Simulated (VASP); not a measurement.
# CdSe (P6_3mc) in VASP: a series of runs

The runs below take CdSe through single point, relaxation of cell and atoms, with LDA.

All numbers are computed with VASP 6.6.1; they aren't measurements. Logs are shortened: lines on timing, memory, paths and dates and some standing lists are left out, and cuts for length are marked.

### 1 The cell of the first run

Symmetry: P6_3mc, No. 186, hexagonal system. The conventional cell has a = 4.346 Å, b = 4.346 Å, c = 7.090 Å, α = 90.00°, β = 90.00°, γ = 120.00°. Cd (site symmetry 3m) has 4 Se at 2.66 to 2.67 Å within 3.5 Å. Se (site symmetry 3m) has 4 Cd at 2.66 to 2.67 Å within 3.5 Å.

### 2 Single point, LDA

File INCAR:

```
SYSTEM = CdSe
PREC = Accurate
ENCUT = 520
EDIFF = 1E-6
ISMEAR = 0
SIGMA = 0.1
LREAL = .False.
LASPH = .True.
NELM = 80
ALGO = Normal
ISIF = 2
LWAVE = .False.
LCHARG = .True.
LELF = .True.
LVHAR = .True.
NBANDS = 26
```

File KPOINTS:

```
regular mesh
0
Gamma
  6 6 4
  0 0 0
```

File POSCAR:

```
CdSe
1.0
    4.3460853800      0.0000000000      0.0000000000
   -2.1730426900      3.7638203500      0.0000000000
    0.0000000000      0.0000000000      7.0898398800
Cd Se
2 2
Direct
    0.6666666700      0.3333333300      0.4999533600
    0.3333333300      0.6666666700      0.9999533600
    0.6666666700      0.3333333300      0.8759066400
    0.3333333300      0.6666666700      0.3759066400
```

Potentials or basis: VASP PAW LDA potentials, release 64 (Cd, Se).

The run is started by

```bash
$ cat potpaw_LDA.64/Cd/POTCAR potpaw_LDA.64/Se/POTCAR > POTCAR
$ mpirun -np 1 vasp_std > vasp.out
```

OUTCAR:

```text
SYSTEM = CdSe
   PREC = Accurate
   ENCUT = 520
   EDIFF = 1E-6
   ISMEAR = 0
   LREAL = .False.
   LASPH = .True.
   NELM = 80
   ISIF = 2

 ion  position               nearest neighbor table
   1  0.667  0.333  0.500-   4 2.66   4 2.66   4 2.66   3 2.67
   2  0.333  0.667  1.000-   3 2.66   3 2.66   3 2.66   4 2.67
   3  0.667  0.333  0.876-   2 2.66   2 2.66   2 2.66   1 2.67
   4  0.333  0.667  0.376-   1 2.66   1 2.66   1 2.66   2 2.67

  LATTYP: Found a hexagonal cell.
 ALAT       =     4.3460853800
 C/A-ratio  =     1.6313162904

  Lattice vectors:

 A1 = (   4.3460853800,   0.0000000000,   0.0000000000)
 A2 = (  -2.1730426900,   3.7638203500,   0.0000000000)
 A3 = (   0.0000000000,   0.0000000000,   7.0898398800)

Analysis of symmetry for initial positions (statically):
=====================================================================
 Subroutine PRICEL returns:
 Original cell was already a primitive cell.

 Routine SETGRP: Setting up the symmetry group for a
 hexagonal supercell.

 Subroutine GETGRP returns: Found 12 space group operations
 (whereof  6 operations were pure point group operations)
 out of a pool of 24 trial point group operations.

The static configuration has the point symmetry C_3v.
 The point group associated with its full space group is C_6v.

Analysis of symmetry for dynamics (positions and initial velocities):
=====================================================================
 Subroutine PRICEL returns:
 Original cell was already a primitive cell.

 Routine SETGRP: Setting up the symmetry group for a
 hexagonal supercell.

 Subroutine GETGRP returns: Found 12 space group operations
 (whereof  6 operations were pure point group operations)
 out of a pool of 24 trial point group operations.

The dynamic configuration has the point symmetry C_3v.
 The point group associated with its full space group is C_6v.

 Subroutine INISYM returns: Found 12 space group operations
 (whereof  6 operations are pure point group operations),
 and found     1 'primitive' translations

----------------------------------------------------------------------------------------

                                     Primitive cell

  volume of cell :     115.9748

  direct lattice vectors                    reciprocal lattice vectors
     4.346085380  0.000000000  0.000000000     0.230092120  0.132843747  0.000000000
    -2.173042690  3.763820350  0.000000000     0.000000000  0.265687495  0.000000000
     0.000000000  0.000000000  7.089839880     0.000000000  0.000000000  0.141046909

  length of vectors
     4.346085380  4.346085383  7.089839880     0.265687495  0.265687495  0.141046909

  position of ions in fractional coordinates (direct lattice)
     0.666666670  0.333333330  0.499953360
     0.333333330  0.666666670  0.999953360
     0.666666670  0.333333330  0.875906640
     0.333333330  0.666666670  0.375906640

  ion indices of the primitive-cell ions
   primitive index   ion index
                 1           1
                 2           2
                 3           3
                 4           4

----------------------------------------------------------------------------------------

 KPOINTS: regular mesh

Automatic generation of k-mesh.
 Grid dimensions read from file:
 generate k-points for:    6    6    4

 Generating k-lattice:

  Cartesian coordinates                     Fractional coordinates (reciprocal lattice)
     0.038348687  0.022140625  0.000000000     0.166666667  0.000000000  0.000000000
     0.000000000  0.044281249  0.000000000     0.000000000  0.166666667  0.000000000
     0.000000000  0.000000000  0.035261727     0.000000000  0.000000000  0.250000000

  Length of vectors
     0.044281249  0.044281249  0.035261727

  Shift w.r.t. Gamma in fractional coordinates (k-lattice)
     0.000000000  0.000000000  0.000000000

 Subroutine IBZKPT returns following result:
 ===========================================

 Found     21 irreducible k-points:

 Following reciprocal coordinates:
            Coordinates               Weight
  0.000000  0.000000  0.000000      1.000000
  0.166667  0.000000  0.000000      6.000000
  0.333333  0.000000  0.000000      6.000000
  0.500000 -0.000000  0.000000      3.000000
  0.166667  0.166667  0.000000      6.000000
  0.333333  0.166667  0.000000     12.000000
[... 13 lines left out ...]
  0.333333  0.166667  0.500000     12.000000
  0.333333  0.333333  0.500000      2.000000
   k-points           NKPTS =     21   k-points in BZ     NKDIM =     21   number of bands    NBANDS=     26
   number of dos      NEDOS =    301   number of ions     NIONS =      4
   total plane-waves  NPLWV =  55296
   dimension x,y,z NGX =    32 NGY =   32 NGZ =   54
   dimension x,y,z NGXF=    64 NGYF=   64 NGZF=  108
   ions per type =               2   2
   NGX,Y,Z   is equivalent  to a cutoff of  12.24, 12.24, 12.66 a.u.
   NGXF,Y,Z  is equivalent  to a cutoff of  24.48, 24.48, 25.32 a.u.
 SYSTEM =  CdSe
   PREC   = accura    normal or accurate (medium, high low for compatibility)
   ISTART =      0    job   : 0-new  1-cont  2-samecut
   ICHARG =      2    charge: 1-file 2-atom 10-const
   ISPIN  =      1    spin polarized calculation?
   LNONCOLLINEAR =      F non collinear calculations
   LSORBIT =      F    spin-orbit coupling
   LASPH  =      T    aspherical Exc in radial PAW
   ENCUT  =  520.0 eV  38.22 Ry    6.18 a.u.   8.08  8.08 13.18*2*pi/ulx,y,z
   NELM   =     80;   NELMIN=  2; NELMDL= -5     # of ELM steps
   EDIFF  = 0.1E-05   stopping-criterion for ELM
   LREAL  =      F    real-space projection
   EDIFFG = 0.1E-04   stopping-criterion for IOM
   NSW    =      0    number of steps for IOM
   IBRION =     -1    ionic relax: 0-MD 1-quasi-New 2-CG
   NFREE  =      0    steps in history (QN), initial steepest desc. (CG)
   ISIF   =      2    stress and relaxation
   ISYM   =      2    0-nonsym 1-usesym 2-fastsym
   POTIM  = 0.5000    time-step for ionic-motion
   TEBEG  =    0.0;   TEEND  =   0.0 temperature during run
   PSTRESS=    0.0 pullay stress
   NELECT =      36.0000    total number of electrons
   NUPDOWN=      -1.0000    fix difference up-down
   EMIN   =  10.00;   EMAX   =-10.00  energy-range for DOS
   EFERMI =   0.00;   METHOD = LEGACY
   ISMEAR =     0;   SIGMA  =   0.10  broadening in eV -4-tet -1-fermi 0-gaus
   EFERMI_NEDOS =   21; number of points for ismear=-14 and -15
   IALGO  =     38    algorithm
   IMIX   =      4    mixing-type and parameters
     AMIX     =   0.40;   BMIX     =  1.00
     AMIX_MAG =   1.60;   BMIX_MAG =  1.00
  volume/ion in A,a.u.               =      28.99       195.66
  Fermi-wavevector in a.u.,A,eV,Ry     =   1.108463  2.094691 16.717341  1.228690
  Thomas-Fermi vector in A             =   2.244990
   LORBIT       =      0    0 simple, 1 ext, 2 COOP (PROOUT), +10 PAW based schemes
   GGA     = CA    functional components
   LHFCALC =     F    Hartree Fock is set to
   AEXX    =    0.0000 exact exchange contribution
   IVDW    =     0    specifies the selected vdW correction
   LEPSILON=     F    determine dielectric tensor
   LRPA    =     F    only Hartree local field effects (RPA)
 non-spin polarized calculation
 Gauss-broadening in eV      SIGMA  =   0.10
  energy-cutoff  :      520.00
  volume of cell :      115.97
 maximum number of plane-waves:      3144
   NGX = 17   NGY = 17   NGZ = 27

 number of electron      36.0000002 magnetization

 Free energy of the ion-electron system (eV)
  ---------------------------------------------------
  ext. energy  EPLUGINS =         0.00000000
  ---------------------------------------------------
  free energy    TOTEN  =       -13.45066176 eV

  energy without entropy =      -13.45061056  energy(sigma->0) =      -13.45063616

 E-fermi :   0.7611     XC(G=0):  -9.1510

 val. band max:        0.5755510253   @ k =   0.0000   0.0000   0.0000
 cond. band min:       0.9278646115   @ k =   0.0000   0.0000   0.0000
 fundamental gap:      0.3523135862
 Fermi energy:         0.7611496489

 k-point     1 :       0.0000    0.0000    0.0000
  band No.  band energies     occupation
      1     -11.9110      2.00000
      2     -11.5529      2.00000
      3      -7.2721      2.00000
      4      -7.2663      2.00000
      5      -7.2663      2.00000
      6      -7.2039      2.00000
[... 18 lines left out ...]
     25       7.4366      0.00000
     26       7.9417      0.00000

 k-point     2 :       0.1667    0.0000    0.0000
  band No.  band energies     occupation
      1     -11.8326      2.00000
      2     -11.5179      2.00000
      3      -7.2484      2.00000
      4      -7.2395      2.00000
      5      -7.2055      2.00000
      6      -7.1680      2.00000
[... 18 lines left out ...]
     25       7.5610      0.00000
     26       8.0382      0.00000

 k-point     3 :       0.3333    0.0000    0.0000
  band No.  band energies     occupation
      1     -11.6617      2.00000
      2     -11.4587      2.00000
      3      -7.2073      2.00000
      4      -7.1975      2.00000
      5      -7.1005      2.00000
      6      -7.0916      2.00000
[... 18 lines left out ...]
     25       8.2280      0.00000
     26       8.5141      0.00000

 k-point     4 :       0.5000   -0.0000    0.0000
  band No.  band energies     occupation
      1     -11.5590      2.00000
      2     -11.4449      2.00000
      3      -7.1933      2.00000
      4      -7.1838      2.00000
      5      -7.0567      2.00000
      6      -7.0412      2.00000
[... 18 lines left out ...]
     25       8.2611      0.00000
     26       9.9192      0.00000
[... 409 lines left out ...]
      1     -11.5847      2.00000
      2     -11.5847      2.00000
      3      -7.1755      2.00000
      4      -7.1755      2.00000
      5      -7.1559      2.00000
      6      -7.1559      2.00000
[... 18 lines left out ...]
     25       7.8933      0.00000
     26       7.8933      0.00000

 k-point    20 :       0.3333    0.1667    0.5000
  band No.  band energies     occupation
      1     -11.4964      2.00000
      2     -11.4964      2.00000
      3      -7.1515      2.00000
      4      -7.1515      2.00000
      5      -7.1232      2.00000
      6      -7.1232      2.00000
[... 18 lines left out ...]
     25       8.3286      0.00000
     26       8.3286      0.00000

 k-point    21 :       0.3333    0.3333    0.5000
  band No.  band energies     occupation
      1     -11.4676      2.00000
      2     -11.4676      2.00000
      3      -7.1312      2.00000
      4      -7.1312      2.00000
      5      -7.1222      2.00000
      6      -7.1222      2.00000
[... 18 lines left out ...]
     25       9.0997      0.00000
     26       9.1001      0.00000

------------------------ aborting loop because EDIFF is reached ----------------------------------------

  FORCE on cell =-STRESS in cart. coord.  units (eV):
  Direction    XX          YY          ZZ          XY          YZ          ZX
  --------------------------------------------------------------------------------------
  -------------------------------------------------------------------------------------
  Total       -2.1217348     -2.1217348     -2.1248440      0.0000000      0.0000000      0.0000000
  in kB      -29.3115043    -29.3115044    -29.3544583      0.0000000      0.0000000      0.0000000
  external PRESSURE =     -29.3258224 kB  Pullay stress =       0.0000000 kB

 VOLUME and BASIS-vectors are now :
 -----------------------------------------------------------------------------
  energy-cutoff  :      520.00
  volume of cell :      115.97
      direct lattice vectors                 reciprocal lattice vectors
     4.346085380  0.000000000  0.000000000     0.230092120  0.132843747  0.000000000
    -2.173042690  3.763820350  0.000000000     0.000000000  0.265687495  0.000000000
     0.000000000  0.000000000  7.089839880     0.000000000  0.000000000  0.141046909

 POSITION                                       TOTAL-FORCE (eV/Angst)
 -----------------------------------------------------------------------------------
      2.17304      1.25461      3.54459        -0.000000     -0.000000      0.002554
     -0.00000      2.50921      7.08951        -0.000000      0.000000      0.002554
      2.17304      1.25461      6.21004         0.000000      0.000000     -0.002554
     -0.00000      2.50921      2.66512        -0.000000     -0.000000     -0.002554
 -----------------------------------------------------------------------------------
    total drift:                               -0.000014      0.000008     -0.000502

  FREE ENERGIE OF THE ION-ELECTRON SYSTEM (eV)
  ---------------------------------------------------
  free  energy   TOTEN  =       -13.4506617566 eV

  energy  without entropy=      -13.4506105615  energy(sigma->0) =      -13.45063616
```

Wall time 40 s (1 thread of Intel Xeon Platinum 8259CL at 2.50GHz (Skylake/Cascade Lake), shared host); peak memory 0.21 GiB.

Results:

```
Free energy            : -13.4507 eV
Pressure               : -2.9 GPa
Band gap on the k mesh : 0.35 eV
```

Forces on the atoms (eV/Å):
```
Cd   0.000  0.000  0.003
Cd   0.000  0.000  0.003
Se   0.000  0.000 -0.003
Se   0.000  0.000 -0.003
```

Caveat: semilocal functionals underestimate gaps, and a narrow one can read as zero.

### 3 Single point, LDA

This run uses another cell than the first one, of 27.12 Å³/atom.

File INCAR:

```
SYSTEM = CdSe
PREC = Accurate
ENCUT = 520
EDIFF = 1E-6
ISMEAR = 0
SIGMA = 0.02
LREAL = .False.
LASPH = .True.
NELM = 80
ALGO = Normal
ISIF = 2
LWAVE = .False.
LCHARG = .False.
NBANDS = 26
```

File KPOINTS:

```
Automatic mesh
0
Gamma
  9 9 6
  0 0 0
```

File POSCAR:

```
CdSe
1.0
    4.2477979325      0.0000000000      0.0000000000
   -2.1238989662      3.6787009197      0.0000000000
    0.0000000000      0.0000000000      6.9418354655
Cd Se
2 2
Direct
    0.6666666667      0.3333333333      0.5002858923
    0.3333333333      0.6666666667      1.0002858923
    0.6666666667      0.3333333333      0.8755741077
    0.3333333333      0.6666666667      0.3755741077
```

Potentials or basis: VASP PAW LDA potentials, release 64 (Cd, Se).

The run is started by

```bash
$ cat potpaw_LDA.64/Cd/POTCAR potpaw_LDA.64/Se/POTCAR > POTCAR
$ mpirun -np 1 vasp_std > vasp.out
```

It took 89 s on 1 thread of Intel Xeon Platinum 8259CL at 2.50GHz (Skylake/Cascade Lake), shared host; peak memory 0.26 GiB.

Results (log left out):

| Quantity | Value |
| --- | --- |
| Free energy | -13.5188 eV |
| Pressure | 0.5 GPa |
| Band gap on the k mesh | 0.49 eV |

Levels at points of the mesh, in eV from the valence-band top:
```
           k point  band 14  band 15  band 16  band 17  band 18  band 19  band 20  band 21  band 22  band 23
(0.00, 0.00, 0.00)    -0.83    -0.83    -0.07     0.00     0.00     0.49     2.05     5.72     5.72     5.99
(0.00, 0.00, 0.50)    -2.85    -0.44    -0.44    -0.44    -0.44     2.25     2.25     5.73     5.73     6.14
```

Caveat: semilocal functionals underestimate gaps, and a narrow one can read as zero.

### 4 Relaxation of cell and atoms, LDA

File INCAR:

```
PREC = Accurate ; ENCUT = 600
EDIFF = 1E-6 ; ISMEAR = 0
SIGMA = 0.02 ; LREAL = F
LASPH = T ; NELM = 60
ALGO = Normal ; ISIF = 3
LWAVE = F ; LCHARG = F
GGA = CA ; IBRION = 2
NSW = 100 ; EDIFFG = -0.002
```

File KPOINTS:

```
Automatic mesh
0
Gamma
  9 9 6
```

File POSCAR:

```
CdSe
1.0
    4.3460853800      0.0000000000      0.0000000000
   -2.1730426900      3.7638203500      0.0000000000
    0.0000000000      0.0000000000      7.0898398800
Cd Se
2 2
Direct
    0.6666666700      0.3333333300      0.4999533600
    0.3333333300      0.6666666700      0.9999533600
    0.6666666700      0.3333333300      0.8759066400
    0.3333333300      0.6666666700      0.3759066400
```

The run is started by

```bash
$ cat potpaw_LDA.64/Cd/POTCAR potpaw_LDA.64/Se/POTCAR > POTCAR
$ mpirun -np 1 vasp_std > vasp.out
```

Wall time 22 min (1 thread of Intel Xeon Platinum 8259CL at 2.50GHz (Skylake/Cascade Lake), shared host); peak memory 0.33 GiB.

It converged, with:

```
Free energy                           : -13.5215 eV
Relaxed volume                        : 27.32 Å³/atom
Relaxed cell                          : a = 4.259 Å, b = 4.259 Å, c = 6.958 Å, α = 90.00°, β = 90.00°, γ = 120.00°
Space group after relaxing (to 0.1 Å) : P6_3mc (No. 186)
Energy gained by relaxing             : 16.4 meV/atom
Ionic steps                           : 28
Pressure after relaxing               : 0.0 GPa
Band gap on the k mesh                : 0.48 eV
```

The path:
| step | energy change (eV) | largest force (eV/Å) | pressure (GPa) | volume (Å³) |
| --- | --- | --- | --- | --- |
| 1 | 0.0000 | 0.0013 | -2.98 | 115.97 |
| 2 | -0.0579 | 0.0123 | 1.20 | 107.15 |
| 3 | -0.0657 | 0.0089 | 0.01 | 109.29 |
| 4 | -0.0657 | 0.0088 | -0.06 | 109.42 |
| 5 | -0.0657 | 0.0060 | -0.07 | 109.41 |
| 6 | -0.0657 | 0.0031 | -0.06 | 109.40 |
| 7 | -0.0658 | 0.0016 | -0.03 | 109.36 |
| 8 | -0.0658 | 0.0005 | 0.00 | 109.29 |
| 9 | -0.0658 | 0.0008 | 0.00 | 109.28 |
| 10 | -0.0658 | 0.0014 | 0.01 | 109.27 |
| 11 | -0.0658 | 0.0026 | 0.01 | 109.23 |
| 12 | -0.0658 | 0.0018 | 0.03 | 109.25 |
| 13 | -0.0658 | 0.0014 | 0.01 | 109.26 |
| 14 | -0.0658 | 0.0011 | 0.01 | 109.28 |
| 15 | -0.0658 | 0.0014 | 0.00 | 109.32 |
| 16 | -0.0658 | 0.0012 | -0.07 | 109.41 |
| 17 | -0.0658 | 0.0014 | -0.02 | 109.33 |
| 18 | -0.0658 | 0.0017 | -0.04 | 109.32 |
| 19 | -0.0658 | 0.0019 | -0.02 | 109.32 |
| 20 | -0.0658 | 0.0011 | -0.02 | 109.31 |
| 21 | -0.0658 | 0.0012 | -0.01 | 109.27 |
| 22 | -0.0658 | 0.0011 | 0.05 | 109.19 |
| 23 | -0.0658 | 0.0013 | 0.02 | 109.25 |
| 24 | -0.0658 | 0.0014 | 0.02 | 109.26 |
| 25 | -0.0658 | 0.0016 | 0.02 | 109.26 |
| 26 | -0.0658 | 0.0015 | 0.02 | 109.27 |
| 27 | -0.0658 | 0.0009 | 0.01 | 109.28 |
| 28 | -0.0658 | 0.0008 | 0.00 | 109.30 |

Final structure:
```xyz
4
Lattice="4.2589 0.0000 0.0000 -2.1295 3.6883 0.0000 0.0000 0.0000 6.9580" Properties=species:S:1:pos:R:3 pbc="T T T"
Cd    2.1295    1.2294    3.4805
Cd    0.0000    2.4589    0.0015
Se    2.1295    1.2294    6.0927
Se    0.0000    2.4589    2.6137
```

Levels at points of the mesh, in eV from the valence-band top:
| k point | band 16 | band 17 | band 18 | band 19 | band 20 | band 21 |
| --- | --- | --- | --- | --- | --- | --- |
| (0.00, 0.00, 0.00) | -0.06 | 0.00 | 0.00 | 0.48 | 2.04 | 5.72 |
| (0.00, 0.00, 0.50) | -0.43 | -0.43 | -0.43 | 2.24 | 2.24 | 5.72 |

Caveat: semilocal functionals underestimate gaps, and a narrow one can read as zero.

### 5 Overview

```tsv
task	cell	k mesh	cutoff (eV)	smearing	gap on the mesh (eV)	pressure (GPa)
single point	a = 4.346, b = 4.346, c = 7.090 Å, angles 90.0, 90.0, 120.0°, 4 atoms, atomic positions A	6 × 6 × 4	520	gaussian 0.1 eV	0.35	-2.9
single point	a = 4.248, b = 4.248, c = 6.942 Å, angles 90.0, 90.0, 120.0°, 4 atoms, atomic positions B	9 × 9 × 6	520	gaussian 0.02 eV	0.49	0.5
relaxation of cell and atoms	relaxed from a = 4.346, b = 4.346, c = 7.090 Å, angles 90.0, 90.0, 120.0°, 4 atoms, atomic positions A	9 × 9 × 6	600	gaussian 0.02 eV	0.48	0.0
```

Alike in all rows: level LDA; potentials or basis VASP PAW LDA potentials, release 64 (Cd, Se); no spin polarisation.

Caveats: semilocal functionals underestimate gaps, and a narrow one can read as zero.

Absolute energies hang on the potentials; compare differences alone.
